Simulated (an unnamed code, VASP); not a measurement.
Ga4AsP3 in VASP and in the unnamed code

File INCAR:

```
  ALGO = Normal
  EDIFF = 1E-7
  EDIFFG = -0.01
  ENCUT = 600
  GGA = PE
  IBRION = 2
  ISIF = 3
  ISMEAR = 0
  LASPH = T
  LCHARG = F
  LREAL = F
  LWAVE = F
  NELM = 100
  NSW = 100
  PREC = Accurate
  SIGMA = 0.02
```

Contents of KPOINTS:

```
k-points
0
Gamma
  6 6 6
```

The input POSCAR:

```
Ga4AsP3
1.0
    5.5601658963      0.0000000000      0.0000000000
    0.0000000000      5.5601658963      0.0000000000
    0.0000000000      0.0000000000      5.5601658963
Ga P As
4 3 1
Direct
    0.7458630836      0.7458630836      0.7458630836
    0.7458630836      0.2541369164      0.2541369164
    0.2541369164      0.7458630836      0.2541369164
    0.2541369164      0.2541369164      0.7458630836
    0.5000000000      0.5000000000      0.0000000000
    0.5000000000      0.0000000000      0.5000000000
    0.0000000000      0.5000000000      0.5000000000
    0.0000000000      0.0000000000      0.0000000000
```

Input for the unnamed code:

```yaml
crystal:
  lattice:
    - [5.5601658963, 0.0, 0.0]
    - [0.0, 5.5601658963, 0.0]
    - [0.0, 0.0, 5.5601658963]
  atoms:
    - { symbol: Ga, position: [0.7458630836, 0.7458630836, 0.7458630836] }
    - { symbol: Ga, position: [0.7458630836, 0.2541369164, 0.2541369164] }
    - { symbol: Ga, position: [0.2541369164, 0.7458630836, 0.2541369164] }
    - { symbol: Ga, position: [0.2541369164, 0.2541369164, 0.7458630836] }
    - { symbol: P, position: [0.5, 0.5, 0.0] }
    - { symbol: P, position: [0.5, 0.0, 0.5] }
    - { symbol: P, position: [0.0, 0.5, 0.5] }
    - { symbol: As, position: [0.0, 0.0, 0.0] }
basis:
  ecutwfc: 420
kpoints:
  mp_grid: { grid: [6, 6, 6] }
hamiltonian:
  xc: pbe
scf:
  occupations: { method: gaussian, width: 0.02 }
output:
  forces: true
  stress: true
  eigenvalues: true
relax:
  adjacent_minimum: "off"
  f_tol: 0.01
  max_steps: 80
  cell: { stress_tol: 0.05 }
```

Alike in both runs: task relaxation of cell and atoms; functional PBE; k mesh 6 × 6 × 6; occupations gaussian, width 0.02 eV; no spin polarisation.

|  | VASP | unnamed code |
| --- | --- | --- |
| version | VASP 6.6.1 | unnamed code |
| potentials or method | VASP PAW PBE potentials, release 64 (Ga_d, P, As) | scalar-relativistic, plane waves, PAW |
| plane-wave cutoff (eV) | 600 | 420 |
| valence electrons in the cell | 72 | 82 |

VASP gave:

| Property | Result |
| --- | --- |
| gap on the k mesh at the Fermi level, each at its own relaxed structure (eV) | 1.15 |
| relaxed volume (Å³/atom) | 21.55 |
| relaxed length of the cell vector where the two differ most in proportion (Å) | 5.566 |

Q: Estimate the unnamed code's values.

A: gap on the k mesh at the Fermi level, each at its own relaxed structure (eV): 1.16; relaxed volume (Å³/atom): 21.53; relaxed length of the cell vector where the two differ most in proportion (Å): 5.564.

VASP's potentials hold 72 valence electrons a cell and the unnamed code's 82, so a difference there can come from the potentials and not from the codes.

Cost of the runs:

- unnamed code: 28 s of wall time on 1 thread of an Intel Xeon 6975P-C (Granite Rapids), started by `dft run input.yaml --threads 1 --pin off --max-ram 2560MiB --backend cpu --events-out ev --progress --plain --runs-dir out`.

Each time is that of a single run on a host shared with other jobs, which can slow it. The unnamed code's time covers its whole relaxation, of 3 steps. The unnamed code was a development build. These times show the scale of the cost.
